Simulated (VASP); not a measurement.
# BiTe (Fm-3m) in VASP: single point with PBE

Aim: the single point of BiTe with PBE.

Everything below comes from runs of VASP 6.6.1. Logs are shortened: lines on timing, memory, paths and dates and some standing lists are left out, and cuts for length are marked.

### Step 1. The cell of the first run

Symmetry: Fm-3m, No. 225, cubic system. Conventional cell: a = 6.503 Å, b = 6.503 Å, c = 6.503 Å, α = 90.00°, β = 90.00°, γ = 90.00°. Bi (site symmetry m-3m) has 6 Te at 3.25 Å within 4.3 Å. Te (site symmetry m-3m) has 6 Bi at 3.25 Å within 4.3 Å.

### Step 2. Single point, PBE

Contents of INCAR:

```
SYSTEM = BiTe
PREC     = Accurate       ! precision mode
ENCUT    = 500            ! plane-wave cutoff, eV
EDIFF    = 1E-6           ! SCF threshold, eV
ISMEAR   = -1             ! smearing method
SIGMA    = 0.05           ! smearing width, eV
LREAL    = .FALSE.        ! projectors in reciprocal space
LASPH    = .TRUE.         ! aspherical terms in the spheres
NELM     = 120            ! most SCF steps
ALGO     = Normal         ! electronic algorithm
ISIF     = 2              ! what is computed and relaxed
LWAVE    = .FALSE.        ! write WAVECAR
LCHARG   = .FALSE.        ! write CHGCAR
GGA      = PE             ! functional
NBANDS   = 18             ! bands
GGA_COMPAT= .FALSE.
```

Contents of KPOINTS:

```
Automatic mesh
0
G
  9 9 9
  0 0 0
```

Contents of POSCAR:

```
BiTe
1.0
    0.0000000000      3.2517093724      3.2517093724
    3.2517093724      0.0000000000      3.2517093724
    3.2517093724      3.2517093724      0.0000000000
Bi Te
1 1
Direct
    0.0000000000      0.0000000000      0.0000000000
    0.5000000000      0.5000000000      0.5000000000
```

Potentials or basis: VASP PAW PBE potentials, release 64 (Bi_d, Te).

Command:

```bash
> cat potpaw_PBE.64/Bi_d/POTCAR potpaw_PBE.64/Te/POTCAR > POTCAR
> mpirun -np 1 vasp_std > vasp.out
```

OUTCAR:

```text
SYSTEM = BiTe
   PREC = Accurate
   ENCUT = 500
   EDIFF = 1E-6
   ISMEAR = -1
   LREAL = .FALSE.
   LASPH = .TRUE.
   NELM = 120
   ISIF = 2
   GGA = PE

 ion  position               nearest neighbor table
   1  0.000  0.000  0.000-   2 3.25   2 3.25   2 3.25   2 3.25   2 3.25   2 3.25
   2  0.500  0.500  0.500-   1 3.25   1 3.25   1 3.25   1 3.25   1 3.25   1 3.25

  LATTYP: Found a face centered cubic cell.
 ALAT       =     6.5034187448

  Lattice vectors:

 A1 = (   0.0000000000,   3.2517093724,   3.2517093724)
 A2 = (   3.2517093724,   0.0000000000,   3.2517093724)
 A3 = (   3.2517093724,   3.2517093724,   0.0000000000)

Analysis of symmetry for initial positions (statically):
=====================================================================
 Subroutine PRICEL returns:
 Original cell was already a primitive cell.

 Routine SETGRP: Setting up the symmetry group for a
 face centered cubic supercell.

 Subroutine GETGRP returns: Found 48 space group operations
 (whereof 48 operations were pure point group operations)
 out of a pool of 48 trial point group operations.

The static configuration has the point symmetry O_h .

Analysis of symmetry for dynamics (positions and initial velocities):
=====================================================================
 Subroutine PRICEL returns:
 Original cell was already a primitive cell.

 Routine SETGRP: Setting up the symmetry group for a
 face centered cubic supercell.

 Subroutine GETGRP returns: Found 48 space group operations
 (whereof 48 operations were pure point group operations)
 out of a pool of 48 trial point group operations.

The dynamic configuration has the point symmetry O_h .

 Subroutine INISYM returns: Found 48 space group operations
 (whereof 48 operations are pure point group operations),
 and found     1 'primitive' translations

----------------------------------------------------------------------------------------

                                     Primitive cell

  volume of cell :      68.7646

  direct lattice vectors                    reciprocal lattice vectors
     0.000000000  3.251709372  3.251709372    -0.153765279  0.153765279  0.153765279
     3.251709372  0.000000000  3.251709372     0.153765279 -0.153765279  0.153765279
     3.251709372  3.251709372  0.000000000     0.153765279  0.153765279 -0.153765279

  length of vectors
     4.598611495  4.598611495  4.598611495     0.266329276  0.266329276  0.266329276

  position of ions in fractional coordinates (direct lattice)
     0.000000000  0.000000000  0.000000000
     0.500000000  0.500000000  0.500000000

  ion indices of the primitive-cell ions
   primitive index   ion index
                 1           1
                 2           2

----------------------------------------------------------------------------------------

 KPOINTS: Automatic mesh

Automatic generation of k-mesh.
 Grid dimensions read from file:
 generate k-points for:    9    9    9

 Generating k-lattice:

  Cartesian coordinates                     Fractional coordinates (reciprocal lattice)
    -0.017085031  0.017085031  0.017085031     0.111111111  0.000000000  0.000000000
     0.017085031 -0.017085031  0.017085031     0.000000000  0.111111111  0.000000000
     0.017085031  0.017085031 -0.017085031     0.000000000  0.000000000  0.111111111

  Length of vectors
     0.029592142  0.029592142  0.029592142

  Shift w.r.t. Gamma in fractional coordinates (k-lattice)
     0.000000000  0.000000000  0.000000000

 Subroutine IBZKPT returns following result:
 ===========================================

 Found     35 irreducible k-points:

 Following reciprocal coordinates:
            Coordinates               Weight
  0.000000  0.000000  0.000000      1.000000
  0.111111  0.000000  0.000000      8.000000
  0.222222  0.000000  0.000000      8.000000
  0.333333  0.000000  0.000000      8.000000
  0.444444  0.000000  0.000000      8.000000
  0.111111  0.111111  0.000000      6.000000
[... 16 lines left out ...]
 -0.333333  0.333333  0.000000     12.000000
  0.444444  0.444444  0.000000      6.000000
 [... further k-points ...]
   k-points           NKPTS =     35   k-points in BZ     NKDIM =     35   number of bands    NBANDS=     18
   number of dos      NEDOS =    301   number of ions     NIONS =      2
   total plane-waves  NPLWV =  46656
   dimension x,y,z NGX =    36 NGY =   36 NGZ =   36
   dimension x,y,z NGXF=    72 NGYF=   72 NGZF=   72
   ions per type =               1   1
   NGX,Y,Z   is equivalent  to a cutoff of  13.01, 13.01, 13.01 a.u.
   NGXF,Y,Z  is equivalent  to a cutoff of  26.03, 26.03, 26.03 a.u.
 SYSTEM =  BiTe
   PREC   = accura    normal or accurate (medium, high low for compatibility)
   ISTART =      0    job   : 0-new  1-cont  2-samecut
   ICHARG =      2    charge: 1-file 2-atom 10-const
   ISPIN  =      1    spin polarized calculation?
   LNONCOLLINEAR =      F non collinear calculations
   LSORBIT =      F    spin-orbit coupling
   LASPH  =      T    aspherical Exc in radial PAW
   ENCUT  =  500.0 eV  36.75 Ry    6.06 a.u.   8.38  8.38  8.38*2*pi/ulx,y,z
   NELM   =    120;   NELMIN=  2; NELMDL= -5     # of ELM steps
   EDIFF  = 0.1E-05   stopping-criterion for ELM
   LREAL  =      F    real-space projection
   EDIFFG = 0.1E-04   stopping-criterion for IOM
   NSW    =      0    number of steps for IOM
   IBRION =     -1    ionic relax: 0-MD 1-quasi-New 2-CG
   NFREE  =      0    steps in history (QN), initial steepest desc. (CG)
   ISIF   =      2    stress and relaxation
   ISYM   =      2    0-nonsym 1-usesym 2-fastsym
   POTIM  = 0.5000    time-step for ionic-motion
   TEBEG  =    0.0;   TEEND  =   0.0 temperature during run
   PSTRESS=    0.0 pullay stress
   NELECT =      21.0000    total number of electrons
   NUPDOWN=      -1.0000    fix difference up-down
   EMIN   =  10.00;   EMAX   =-10.00  energy-range for DOS
   EFERMI =   0.00;   METHOD = LEGACY
   ISMEAR =    -1;   SIGMA  =   0.05  broadening in eV -4-tet -1-fermi 0-gaus
   EFERMI_NEDOS =   21; number of points for ismear=-14 and -15
   IALGO  =     38    algorithm
   IMIX   =      4    mixing-type and parameters
     AMIX     =   0.40;   BMIX     =  1.00
     AMIX_MAG =   1.60;   BMIX_MAG =  1.00
  volume/ion in A,a.u.               =      34.38       232.02
  Fermi-wavevector in a.u.,A,eV,Ry     =   1.102452  2.083331 16.536515  1.215400
  Thomas-Fermi vector in A             =   2.238895
   LORBIT       =      0    0 simple, 1 ext, 2 COOP (PROOUT), +10 PAW based schemes
   GGA     = PE    functional components
   LHFCALC =     F    Hartree Fock is set to
   AEXX    =    0.0000 exact exchange contribution
   IVDW    =     0    specifies the selected vdW correction
   LEPSILON=     F    determine dielectric tensor
   LRPA    =     F    only Hartree local field effects (RPA)
 non-spin polarized calculation
  energy-cutoff  :      500.00
  volume of cell :       68.76
 maximum number of plane-waves:      1807
 NGX is ok and might be reduce to    36

 number of electron      20.9999996 magnetization

 Free energy of the ion-electron system (eV)
  ---------------------------------------------------
  ext. energy  EPLUGINS =         0.00000000
  ---------------------------------------------------
  free energy    TOTEN  =        -7.17505832 eV

  energy without entropy =       -7.16117428  energy(sigma->0) =       -7.16811630

 E-fermi :   6.4389     XC(G=0):  -9.3657

 val. band max:        6.4185658235   @ k =  -0.3333   0.3333   0.1111
 cond. band min:       6.5156695523   @ k =   0.3333   0.0000   0.0000
 fundamental gap:      0.0971037288
 Fermi energy:         6.4388814572

 k-point     1 :       0.0000    0.0000    0.0000
  band No.  band energies     occupation
      1     -16.6771      2.00000
      2     -16.6771      2.00000
      3     -16.6749      2.00000
      4     -16.6749      2.00000
      5     -16.6749      2.00000
      6      -6.9540      2.00000
[... 10 lines left out ...]
     17      12.5057      0.00000
     18      13.0622      0.00000

 k-point     2 :       0.1111    0.0000    0.0000
  band No.  band energies     occupation
      1     -16.6775      2.00000
      2     -16.6775      2.00000
      3     -16.6746      2.00000
      4     -16.6742      2.00000
      5     -16.6742      2.00000
      6      -6.8460      2.00000
[... 10 lines left out ...]
     17      13.2302      0.00000
     18      13.7105      0.00000

 k-point     3 :       0.2222    0.0000    0.0000
  band No.  band energies     occupation
      1     -16.6787      2.00000
      2     -16.6787      2.00000
      3     -16.6741      2.00000
      4     -16.6722      2.00000
      5     -16.6722      2.00000
      6      -6.5258      2.00000
[... 10 lines left out ...]
     17      14.7539      0.00000
     18      15.1504      0.00000

 k-point     4 :       0.3333    0.0000    0.0000
  band No.  band energies     occupation
      1     -16.6802      2.00000
      2     -16.6802      2.00000
      3     -16.6735      2.00000
      4     -16.6699      2.00000
      5     -16.6699      2.00000
      6      -6.0064      2.00000
[... 10 lines left out ...]
     17      15.8339      0.00000
     18      16.8883      0.00000

 k-point     5 :       0.4444    0.0000    0.0000
  band No.  band energies     occupation
      1     -16.6812      2.00000
      2     -16.6812      2.00000
      3     -16.6731      2.00000
      4     -16.6684      2.00000
      5     -16.6684      2.00000
      6      -5.3234      2.00000
[... 10 lines left out ...]
     17      14.8009      0.00000
     18      16.1280      0.00000

 k-point     6 :       0.1111    0.1111    0.0000
  band No.  band energies     occupation
      1     -16.6784      2.00000
      2     -16.6766      2.00000
      3     -16.6752      2.00000
      4     -16.6737      2.00000
      5     -16.6737      2.00000
      6      -6.8111      2.00000
[... 10 lines left out ...]
     17      12.8291      0.00000
     18      13.2258      0.00000

 k-point     7 :       0.2222    0.1111    0.0000
  band No.  band energies     occupation
      1     -16.6799      2.00000
      2     -16.6769      2.00000
      3     -16.6751      2.00000
      4     -16.6724      2.00000
      5     -16.6719      2.00000
      6      -6.5652      2.00000
[... 10 lines left out ...]
     17      13.6595      0.00000
     18      13.9708      0.00000

 k-point     8 :       0.3333    0.1111    0.0000
  band No.  band energies     occupation
      1     -16.6813      2.00000
      2     -16.6782      2.00000
      3     -16.6741      2.00000
      4     -16.6708      2.00000
      5     -16.6696      2.00000
      6      -6.1193      2.00000
[... 10 lines left out ...]
     17      15.0819      0.00000
     18      15.4854      0.00000
[... 229 lines left out ...]
     17      14.8732      0.00000
     18      15.3087      0.00000

 k-point    20 :       0.3333    0.3333    0.0000
  band No.  band energies     occupation
      1     -16.6864      2.00000
      2     -16.6772      2.00000
      3     -16.6739      2.00000
      4     -16.6676      2.00000
      5     -16.6676      2.00000
      6      -5.8218      2.00000
[... 10 lines left out ...]
     17      15.1258      0.00000
     18      15.1258      0.00000

 k-point    21 :       0.4444    0.3333    0.0000
  band No.  band energies     occupation
      1     -16.6876      2.00000
      2     -16.6769      2.00000
      3     -16.6741      2.00000
      4     -16.6667      2.00000
      5     -16.6664      2.00000
      6      -5.4669      2.00000
[... 10 lines left out ...]
     17      15.9833      0.00000
     18      16.0004      0.00000

 k-point    22 :      -0.4444    0.3333    0.0000
  band No.  band energies     occupation
      1     -16.6869      2.00000
      2     -16.6755      2.00000
      3     -16.6751      2.00000
      4     -16.6672      2.00000
      5     -16.6663      2.00000
      6      -5.0536      2.00000
[... 10 lines left out ...]
     17      16.3160      0.00000
     18      16.6916      0.00000

 k-point    23 :      -0.3333    0.3333    0.0000
  band No.  band energies     occupation
      1     -16.6848      2.00000
      2     -16.6774      2.00000
      3     -16.6725      2.00000
      4     -16.6690      2.00000
      5     -16.6675      2.00000
      6      -4.8070      2.00000
[... 10 lines left out ...]
     17      15.4016      0.00000
     18      18.2760      0.00000

 k-point    24 :       0.4444    0.4444    0.0000
  band No.  band energies     occupation
      1     -16.6895      2.00000
      2     -16.6779      2.00000
      3     -16.6729      2.00000
      4     -16.6654      2.00000
      5     -16.6654      2.00000
      6      -5.3255      2.00000
[... 10 lines left out ...]
     17      16.6671      0.00000
     18      16.8920      0.00000

 [... further k-points ...]

------------------------ aborting loop because EDIFF is reached ----------------------------------------

  FORCE on cell =-STRESS in cart. coord.  units (eV):
  Direction    XX          YY          ZZ          XY          YZ          ZX
  --------------------------------------------------------------------------------------
  -------------------------------------------------------------------------------------
  Total       -0.0313669     -0.0313669     -0.0313669      0.0000000      0.0000000     -0.0000000
  in kB       -0.7308303     -0.7308303     -0.7308303      0.0000000      0.0000000     -0.0000000
  external PRESSURE =      -0.7308303 kB  Pullay stress =       0.0000000 kB

 VOLUME and BASIS-vectors are now :
 -----------------------------------------------------------------------------
  energy-cutoff  :      500.00
  volume of cell :       68.76
      direct lattice vectors                 reciprocal lattice vectors
     0.000000000  3.251709372  3.251709372    -0.153765279  0.153765279  0.153765279
     3.251709372  0.000000000  3.251709372     0.153765279 -0.153765279  0.153765279
     3.251709372  3.251709372  0.000000000     0.153765279  0.153765279 -0.153765279

 POSITION                                       TOTAL-FORCE (eV/Angst)
 -----------------------------------------------------------------------------------
      0.00000      0.00000      0.00000         0.000000     -0.000000      0.000000
      3.25171      3.25171      3.25171        -0.000000      0.000000     -0.000000
 -----------------------------------------------------------------------------------
    total drift:                               -0.000000      0.000000      0.000000

  FREE ENERGIE OF THE ION-ELECTRON SYSTEM (eV)
  ---------------------------------------------------
  free  energy   TOTEN  =        -7.1750583234 eV

  energy  without entropy=       -7.1611742785  energy(sigma->0) =       -7.16811630
```

Wall time 27 s (1 thread of Intel Xeon 8481C, shared host); peak memory 0.22 GiB.

Results:

```
Free energy            : -7.1751 eV
Pressure               : -0.1 GPa
Band gap on the k mesh : zero (an odd number of electrons rules out a gap without spin polarisation)
```

Levels at points of the mesh, in eV from the Fermi level:
| k point | band 8 | band 9 | band 10 | band 11 | band 12 | band 13 |
| --- | --- | --- | --- | --- | --- | --- |
| (0.00, 0.00, 0.00) | -2.48 | -2.48 | -2.48 | 2.15 | 2.15 | 2.15 |

Caveat: spin-orbit coupling is left out, which moves the levels of the heavy elements; an odd number of electrons without spin polarisation forces a metal; a magnetic or distorted state may lie lower.

The gap in the log of VASP goes by the Fermi energy; the results here count the filled bands.